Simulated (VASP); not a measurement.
**CaCl2: single point with PBE+D3(BJ)**

The system is CaCl2, a slab with vacuum.

```
Ca Cl
1.0
     3.57081    0.00000    0.00000
    -1.78541    3.09241    0.00000
     0.00000    0.00000   23.35235
Ca Cl
1 2
Direct
  0.00000 0.00000 0.50000
  0.33333 0.66667 0.57178
  0.33333 0.66667 0.42822
```

```
Program                : VASP 6.6.1
Task                   : single point
Functional             : PBE
Dispersion             : D3(BJ)
Potentials or basis    : VASP PAW PBE potentials, release 64 (Ca_sv, Cl)
Cutoff                 : 400 eV
k mesh                 : 12 × 12 × 1
Occupations            : gaussian, width 0.05 eV
Spin                   : no spin polarisation
Dipole correction      : yes
Further INCAR settings : ALGO = Normal; EDIFF = 1e-06; NBANDS = 19; NELMDL = -8
```

| Quantity | Value |
| --- | --- |
| Largest force | 0.237 eV/Å |
| Band gap on the k mesh | 4.58 eV, indirect (least direct gap 4.96 eV) |
| Dispersion energy per atom | -0.188 eV |

Forces in eV/Å, atoms in the order of the input:
```
Ca   0.000  0.000  0.000
Cl   0.000  0.000  0.237
Cl   0.000  0.000 -0.237
```

Levels at points of the mesh, in eV from the valence-band top:
```
           k point  band 10  band 11  band 12  band 13  band 14  band 15
(0.00, 0.00, 0.00)    -0.23     0.00     0.00     5.47     6.66     6.67
(0.50, 0.00, 0.00)    -0.69    -0.41    -0.38     4.58     7.50     8.20
```

Wall time 3.5 min on 1 thread of Intel Xeon 8259CL (shared host), peak memory 0.3 GiB.
